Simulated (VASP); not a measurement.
# P (Cmce) in VASP: single point with PBE

Aim: the single point of P with PBE.

All numbers are computed with VASP 6.6.1; they aren't measurements. Logs are shortened: lines on timing, memory, paths and dates and some standing lists are left out, and cuts for length are marked.

**1. The cell of the first run**

It takes space group Cmce (No. 64, orthorhombic). The conventional cell has a = 3.316 Å, b = 10.484 Å, c = 4.379 Å, α = 90.00°, β = 90.00°, γ = 90.00°. P (site symmetry m) has 3 P at 2.22 to 2.24 Å within 2.9 Å.

**2. Single point, PBE**

Input file INCAR:

```
  PREC = Accurate
  ENCUT = 500
  EDIFF = 1E-6
  ISMEAR = 0
  SIGMA = 0.01
  LREAL = False
  LASPH = True
  NELM = 120
  ALGO = Normal
  ISIF = 2
  LWAVE = False
  LCHARG = True
  GGA = PE
  LELF = True
  LVHAR = True
  NBANDS = 18
  GGA_COMPAT = False
```

Input file KPOINTS:

```
regular mesh
0
Gamma
  8 8 6
```

Input file POSCAR:

```
P
1.0
    1.6582000000     -5.2420000000      0.0000000000
    1.6582000000      5.2420000000      0.0000000000
    0.0000000000      0.0000000000      4.3793000000
P
4
Direct
    0.8983800000      0.1016200000      0.0806799991
    0.6016200000      0.3983800000      0.5806799991
    0.1016200000      0.8983800000      0.9193200009
    0.3983800000      0.6016200000      0.4193200009
```

Potentials or basis: VASP PAW PBE potentials, release 64 (P).

Launch:

```
$ cat potpaw_PBE.64/P/POTCAR > POTCAR
$ mpirun -np 1 vasp_std > vasp.out
```

OUTCAR:

```text
PREC = Accurate
   ENCUT = 500
   EDIFF = 1E-6
   ISMEAR = 0
   LREAL = False
   LASPH = True
   NELM = 120
   ISIF = 2
   GGA = PE

 ion  position               nearest neighbor table
   1  0.898  0.102  0.081-   4 2.22   4 2.22   3 2.24
   2  0.602  0.398  0.581-   3 2.22   3 2.22   4 2.24
   3  0.102  0.898  0.919-   2 2.22   2 2.22   1 2.24
   4  0.398  0.602  0.419-   1 2.22   1 2.22   2 2.24

  LATTYP: Found a base centered orthorhombic cell.
 ALAT       =     3.3164000000
 B/A-ratio  =     3.1612591967
 C/A-ratio  =     1.3204981305

  Lattice vectors:

 A1 = (   1.6582000000,  -5.2420000000,   0.0000000000)
 A2 = (   1.6582000000,   5.2420000000,   0.0000000000)
 A3 = (   0.0000000000,   0.0000000000,   4.3793000000)

Analysis of symmetry for initial positions (statically):
=====================================================================
 Subroutine PRICEL returns:
 Original cell was already a primitive cell.

 Routine SETGRP: Setting up the symmetry group for a
 base centered orthorhombic supercell.

 Subroutine GETGRP returns: Found  8 space group operations
 (whereof  4 operations were pure point group operations)
 out of a pool of  8 trial point group operations.

The static configuration has the point symmetry C_2h.
 The point group associated with its full space group is D_2h.

Analysis of symmetry for dynamics (positions and initial velocities):
=====================================================================
 Subroutine PRICEL returns:
 Original cell was already a primitive cell.

 Routine SETGRP: Setting up the symmetry group for a
 base centered orthorhombic supercell.

 Subroutine GETGRP returns: Found  8 space group operations
 (whereof  4 operations were pure point group operations)
 out of a pool of  8 trial point group operations.

The dynamic configuration has the point symmetry C_2h.
 The point group associated with its full space group is D_2h.

 Subroutine INISYM returns: Found  8 space group operations
 (whereof  4 operations are pure point group operations),
 and found     1 'primitive' translations

----------------------------------------------------------------------------------------

                                     Primitive cell

  volume of cell :      76.1322

  direct lattice vectors                    reciprocal lattice vectors
     1.658200000 -5.242000000  0.000000000     0.301531781 -0.095383441  0.000000000
     1.658200000  5.242000000  0.000000000     0.301531781  0.095383441  0.000000000
     0.000000000  0.000000000  4.379300000     0.000000000  0.000000000  0.228346996

  length of vectors
     5.498017028  5.498017028  4.379300000     0.316258464  0.316258464  0.228346996

  position of ions in fractional coordinates (direct lattice)
     0.898380000  0.101620000  0.080679999
     0.601620000  0.398380000  0.580679999
     0.101620000  0.898380000  0.919320001
     0.398380000  0.601620000  0.419320001

  ion indices of the primitive-cell ions
   primitive index   ion index
                 1           1
                 2           2
                 3           3
                 4           4

----------------------------------------------------------------------------------------

 KPOINTS: regular mesh

Automatic generation of k-mesh.
 Grid dimensions read from file:
 generate k-points for:    8    8    6

 Generating k-lattice:

  Cartesian coordinates                     Fractional coordinates (reciprocal lattice)
     0.037691473 -0.011922930  0.000000000     0.125000000  0.000000000  0.000000000
     0.037691473  0.011922930  0.000000000     0.000000000  0.125000000  0.000000000
     0.000000000  0.000000000  0.038057833     0.000000000  0.000000000  0.166666667

  Length of vectors
     0.039532308  0.039532308  0.038057833

  Shift w.r.t. Gamma in fractional coordinates (k-lattice)
     0.000000000  0.000000000  0.000000000

 Subroutine IBZKPT returns following result:
 ===========================================

 Found     84 irreducible k-points:

 Following reciprocal coordinates:
            Coordinates               Weight
  0.000000  0.000000  0.000000      1.000000
  0.125000  0.000000  0.000000      4.000000
  0.250000  0.000000  0.000000      4.000000
  0.375000 -0.000000  0.000000      4.000000
  0.500000  0.000000  0.000000      2.000000
  0.125000  0.125000  0.000000      2.000000
[... 16 lines left out ...]
  0.125000  0.000000  0.166667      8.000000
  0.250000  0.000000  0.166667      8.000000
 [... further k-points ...]
   k-points           NKPTS =     84   k-points in BZ     NKDIM =     84   number of bands    NBANDS=     18
   number of dos      NEDOS =    301   number of ions     NIONS =      4
   total plane-waves  NPLWV =  51200
   dimension x,y,z NGX =    40 NGY =   40 NGZ =   32
   dimension x,y,z NGXF=    80 NGYF=   80 NGZF=   64
   ions per type =               4
   NGX,Y,Z   is equivalent  to a cutoff of  12.09, 12.09, 12.15 a.u.
   NGXF,Y,Z  is equivalent  to a cutoff of  24.19, 24.19, 24.30 a.u.
 SYSTEM =  unknown system
   PREC   = accura    normal or accurate (medium, high low for compatibility)
   ISTART =      0    job   : 0-new  1-cont  2-samecut
   ICHARG =      2    charge: 1-file 2-atom 10-const
   ISPIN  =      1    spin polarized calculation?
   LNONCOLLINEAR =      F non collinear calculations
   LSORBIT =      F    spin-orbit coupling
   LASPH  =      T    aspherical Exc in radial PAW
   ENCUT  =  500.0 eV  36.75 Ry    6.06 a.u.  10.02 10.02  7.98*2*pi/ulx,y,z
   NELM   =    120;   NELMIN=  2; NELMDL= -5     # of ELM steps
   EDIFF  = 0.1E-05   stopping-criterion for ELM
   LREAL  =      F    real-space projection
   EDIFFG = 0.1E-04   stopping-criterion for IOM
   NSW    =      0    number of steps for IOM
   IBRION =     -1    ionic relax: 0-MD 1-quasi-New 2-CG
   NFREE  =      0    steps in history (QN), initial steepest desc. (CG)
   ISIF   =      2    stress and relaxation
   ISYM   =      2    0-nonsym 1-usesym 2-fastsym
   POTIM  = 0.5000    time-step for ionic-motion
   TEBEG  =    0.0;   TEEND  =   0.0 temperature during run
   PSTRESS=    0.0 pullay stress
   NELECT =      20.0000    total number of electrons
   NUPDOWN=      -1.0000    fix difference up-down
   EMIN   =  10.00;   EMAX   =-10.00  energy-range for DOS
   EFERMI =   0.00;   METHOD = LEGACY
   ISMEAR =     0;   SIGMA  =   0.01  broadening in eV -4-tet -1-fermi 0-gaus
   EFERMI_NEDOS =   21; number of points for ismear=-14 and -15
   IALGO  =     38    algorithm
   IMIX   =      4    mixing-type and parameters
     AMIX     =   0.40;   BMIX     =  1.00
     AMIX_MAG =   1.60;   BMIX_MAG =  1.00
  volume/ion in A,a.u.               =      19.03       128.44
  Fermi-wavevector in a.u.,A,eV,Ry     =   1.048484  1.981348 14.957149  1.099319
  Thomas-Fermi vector in A             =   2.183408
   LORBIT       =      0    0 simple, 1 ext, 2 COOP (PROOUT), +10 PAW based schemes
   GGA     = PE    functional components
   LHFCALC =     F    Hartree Fock is set to
   AEXX    =    0.0000 exact exchange contribution
   IVDW    =     0    specifies the selected vdW correction
   LEPSILON=     F    determine dielectric tensor
   LRPA    =     F    only Hartree local field effects (RPA)
 non-spin polarized calculation
 Gauss-broadening in eV      SIGMA  =   0.01
  energy-cutoff  :      500.00
  volume of cell :       76.13
 maximum number of plane-waves:      1952
   NGX = 21   NGY = 21   NGZ = 15

 number of electron      20.0000000 magnetization

 Free energy of the ion-electron system (eV)
  ---------------------------------------------------
  ext. energy  EPLUGINS =         0.00000000
  ---------------------------------------------------
  free energy    TOTEN  =       -21.46550294 eV

  energy without entropy =      -21.46550294  energy(sigma->0) =      -21.46550294

 E-fermi :   6.6958     XC(G=0):  -9.8465

 val. band max:        6.6033957074   @ k =  -0.3750   0.3750   0.0000
 cond. band min:       6.7826554784   @ k =   0.5000   0.1250   0.0000
 fundamental gap:      0.1792597709
 Fermi energy:         6.6957638352

 k-point     1 :       0.0000    0.0000    0.0000
  band No.  band energies     occupation
      1      -9.2374      2.00000
      2      -6.1980      2.00000
      3      -2.9612      2.00000
      4      -0.3690      2.00000
      5       1.6556      2.00000
      6       1.9246      2.00000
[... 10 lines left out ...]
     17      13.8020      0.00000
     18      14.0060      0.00000

 k-point     2 :       0.1250    0.0000    0.0000
  band No.  band energies     occupation
      1      -9.0442      2.00000
      2      -6.0285      2.00000
      3      -3.0822      2.00000
      4      -0.1848      2.00000
      5       1.3621      2.00000
      6       1.7385      2.00000
[... 10 lines left out ...]
     17      12.3590      0.00000
     18      13.6922      0.00000

 k-point     3 :       0.2500    0.0000    0.0000
  band No.  band energies     occupation
      1      -8.4710      2.00000
      2      -5.5188      2.00000
      3      -3.6863      2.00000
      4      -0.2271      2.00000
      5       0.3387      2.00000
      6       0.8531      2.00000
[... 10 lines left out ...]
     17      12.0705      0.00000
     18      13.4885      0.00000

 k-point     4 :       0.3750   -0.0000    0.0000
  band No.  band energies     occupation
      1      -7.5412      2.00000
      2      -4.9110      2.00000
      3      -4.6667      2.00000
      4      -1.9648      2.00000
      5       0.8746      2.00000
      6       1.0425      2.00000
[... 375 lines left out ...]
      4      -0.4726      2.00000
      5       1.2185      2.00000
      6       2.3015      2.00000
[... 10 lines left out ...]
     17      13.8206      0.00000
     18      14.6893      0.00000

 k-point    23 :       0.1250    0.0000    0.1667
  band No.  band energies     occupation
      1      -8.8860      2.00000
      2      -6.2608      2.00000
      3      -3.0998      2.00000
      4      -0.3567      2.00000
      5       1.0927      2.00000
      6       1.4565      2.00000
[... 10 lines left out ...]
     17      13.2870      0.00000
     18      13.8242      0.00000

 k-point    24 :       0.2500    0.0000    0.1667
  band No.  band energies     occupation
      1      -8.3178      2.00000
      2      -5.7713      2.00000
      3      -3.5230      2.00000
      4      -0.6174      2.00000
      5       0.3873      2.00000
      6       0.7359      2.00000
[... 10 lines left out ...]
     17      12.1325      0.00000
     18      13.5271      0.00000

 [... further k-points ...]
[... 5 lines left out ...]
  --------------------------------------------------------------------------------------
  -------------------------------------------------------------------------------------
  Total        0.6204469      1.1257189      0.7775950      0.0000000     -0.0000000      0.0000000
  in kB       13.0570959     23.6903732     16.3642232      0.0000000     -0.0000000      0.0000000
  external PRESSURE =      17.7038975 kB  Pullay stress =       0.0000000 kB

 VOLUME and BASIS-vectors are now :
 -----------------------------------------------------------------------------
  energy-cutoff  :      500.00
  volume of cell :       76.13
      direct lattice vectors                 reciprocal lattice vectors
     1.658200000 -5.242000000  0.000000000     0.301531781 -0.095383441  0.000000000
     1.658200000  5.242000000  0.000000000     0.301531781  0.095383441  0.000000000
     0.000000000  0.000000000  4.379300000     0.000000000  0.000000000  0.228346996

 POSITION                                       TOTAL-FORCE (eV/Angst)
 -----------------------------------------------------------------------------------
      1.65820     -4.17662      0.35332         0.000000      0.054986     -0.016753
      1.65820     -1.06538      2.54297         0.000000     -0.054986     -0.016753
      1.65820      4.17662      4.02598         0.000000     -0.054986      0.016753
      1.65820      1.06538      1.83633         0.000000      0.054986      0.016753
 -----------------------------------------------------------------------------------
    total drift:                                0.000000      0.000000     -0.000000

  FREE ENERGIE OF THE ION-ELECTRON SYSTEM (eV)
  ---------------------------------------------------
  free  energy   TOTEN  =       -21.4655029441 eV

  energy  without entropy=      -21.4655029441  energy(sigma->0) =      -21.46550294
```

Run time: 3.1 min. Hardware: 1 thread of Intel Xeon 8481C, shared host; peak memory 0.25 GiB.

Results:

```
Free energy            : -21.4655 eV
Pressure               : 1.8 GPa
Largest force          : 0.057 eV/Å
Band gap on the k mesh : 0.18 eV (least direct gap 0.29 eV)
```

Forces on the atoms (eV/Å):
```
P    0.000  0.055 -0.017
P    0.000 -0.055 -0.017
P    0.000 -0.055  0.017
P    0.000  0.055  0.017
```

A k mesh can miss the band edges.
